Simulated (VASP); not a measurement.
The system is CoSi2.

```
Co Si
1.0
     0.00000    2.68250    2.68250
     2.68250    0.00000    2.68250
     2.68250    2.68250    0.00000
Co Si
1 2
Direct
  0.00000 0.00000 0.00000
  0.25000 0.25000 0.25000
  0.75000 0.75000 0.75000
```

| Quantity | Value |
| --- | --- |
| Program | VASP 6.6.1 |
| Task | relaxation of cell and atoms |
| Functional | PBE |
| Dispersion | D3(BJ) |
| Potentials or basis | VASP PAW PBE potentials, release 64 (Co, Si) |
| Cutoff | 600 eV |
| k mesh | 14 × 14 × 14 |
| Occupations | gaussian, width 0.1 eV |
| Spin | no spin polarisation |

At the start: pressure -6.3 GPa; volume 12.87 Å³/atom.

Task: How do energy, volume and symmetry change on relaxing?

Result: Over 3 steps the energy falls by 9.1 meV/atom and the volume is 12.42 Å³/atom (-3.4 %); space group Fm-3m (No. 225, to 0.1 Å) before and after.

The path:
```csv
step,energy change (eV),largest force (eV/Å),pressure (GPa),volume (Å³)
1,0.0000,0.0000,-6.33,38.61
2,0.0086,0.0000,8.36,35.83
3,-0.0274,0.0000,-0.03,37.27
```

Final structure:
```xyz
3
Lattice="0.0000 2.6513 2.6513 2.6513 0.0000 2.6513 2.6513 2.6513 0.0000" Properties=species:S:1:pos:R:3 pbc="T T T"
Co    0.0000    0.0000    0.0000
Si    1.3257    1.3257    1.3257
Si    3.9770    3.9770    3.9770
```

Caveat: the run has no spin polarisation.

Time and hardware: the PBE+D3(BJ) cell relaxation behind this (3 atoms in its input) took 3 min (wall time) on one MPI rank of Intel Xeon Platinum 8259CL (Skylake/Cascade Lake). Command: `mpirun -np 1 vasp_std > vasp.out`. The host was shared with other jobs.
